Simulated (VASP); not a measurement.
Wanted: the native input for a VASP 6.6.1 run.

- Task: relaxation of cell and atoms
- Functional: PBE
- Potentials or basis: VASP PAW PBE potentials, release 64 (Te, Pb_d, Se)
- Cutoff: 600 eV
- k mesh: 4 × 4 × 4
- Occupations: gaussian, width 0.1 eV
- Spin: no spin polarisation
- Dipole correction: no
- Further INCAR settings: ALGO = Normal; EDIFF = 1e-06; IBRION = 2; EDIFFG = -0.04; NSW = 90; ISIF = 3

The structure of TePb4Se3 lies in POSCAR:

```
TePb4Se3
1.0
   -3.1214129900      3.1214129900      6.2428259800
    3.1214129900     -3.1214129900      6.2428259800
    3.1214129900      3.1214129900     -6.2428259800
Te Pb Se
1 4 3
Direct
    0.5000000000      0.5000000000      0.0000000000
    0.0000000000      0.5000000000      0.5000000000
    0.7500000000      0.7500000000      0.0000000000
    0.5000000000      0.0000000000      0.5000000000
    0.2500000000      0.2500000000      0.0000000000
    0.7500000000      0.2500000000      0.5000000000
    0.2500000000      0.7500000000      0.5000000000
    0.0000000000      0.0000000000      0.0000000000
```

The input as run:

INCAR

```
SYSTEM = TePb4Se3
  ALGO = Normal
  EDIFF = 1E-6
  EDIFFG = -0.04
  ENCUT = 600
  GGA = PE
  IBRION = 2
  ISIF = 3
  ISMEAR = 0
  LASPH = .True.
  LCHARG = .False.
  LREAL = .False.
  LWAVE = .False.
  NELM = 60
  NSW = 90
  PREC = Accurate
  SIGMA = 0.1
```

KPOINTS

```
k-points
0
Gamma
  4 4 4
  0 0 0
```

Potentials or basis: VASP PAW PBE potentials, release 64 (Te, Pb_d, Se).

Run with:

```sh
$ cat potpaw_PBE.64/Te/POTCAR potpaw_PBE.64/Pb_d/POTCAR potpaw_PBE.64/Se/POTCAR > POTCAR
$ mpirun -np 1 vasp_std > vasp.out
```

It gave:

```json
{
 "Relaxed volume": "31.51 Å³/atom",
 "Relaxed cell": "a = 7.721 Å, b = 7.721 Å, c = 7.721 Å, α = 131.60°, β = 131.60°, γ = 70.86°",
 "Space group after relaxing (to 0.1 Å)": "I4/mmm (No. 139)",
 "Energy gained by relaxing": "11.1 meV/atom",
 "Ionic steps": "8",
 "Pressure after relaxing": "0.0 GPa",
 "Band gap on the k mesh": "0.30 eV"
}
```

Caveat: spin-orbit coupling is left out, which moves the levels of the heavy elements.

Run time: 16 min on 1 thread of Intel(R) Xeon(R) 6975P-C (Granite Rapids) (shared host), peak memory 0.72 GiB.
